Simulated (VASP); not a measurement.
Input of a VASP 6.6.1 run:

INCAR

```
SYSTEM = HfB3N
ALGO = Normal ; EDIFF = 1E-6
ENCUT = 600 ; GGA = PE
GGA_COMPAT = .FALSE. ; ISIF = 2
ISMEAR = 0 ; LASPH = .TRUE.
LCHARG = .FALSE. ; LREAL = .FALSE.
LWAVE = .FALSE. ; NBANDS = 20
NELM = 120 ; PREC = Accurate
SIGMA = 0.1
```

File KPOINTS:

```
Automatic mesh
0
Gamma
  10 10 10
  0.5 0.5 0.5
```

File POSCAR:

```
HfB3N
1.0
    3.6149624316      0.0000000000      0.0000000000
    0.0000000000      3.6149624316      0.0000000000
    0.0000000000      0.0000000000      3.6149624316
Hf B N
1 3 1
Direct
    0.5000000000      0.5000000000      0.5000000000
    0.5000000000      0.0000000000      0.0000000000
    0.0000000000      0.5000000000      0.0000000000
    0.0000000000      0.0000000000      0.5000000000
    0.0000000000      0.0000000000      0.0000000000
```

Potentials or basis: VASP PAW PBE potentials, release 64 (Hf_pv, B, N).

Launch:

```console
$ cat potpaw_PBE.64/Hf_pv/POTCAR potpaw_PBE.64/B/POTCAR potpaw_PBE.64/N/POTCAR > POTCAR
$ mpirun -np 1 vasp_std > vasp.out
```

(1) Predict the pressure.

(2) What does it give for the band gap on the k mesh?

Answers

(1) -0.5 GPa.

(2) zero (bands 12 and 13 overlap by 2.35 eV).

Caveat: spin-orbit coupling is left out, which moves the levels of the heavy elements.

Timing: the PBE single point behind this (5 atoms in its input) needed 58 s (wall time) on one MPI rank of Intel Xeon 8481C. The host was shared with other jobs, which can slow a run.
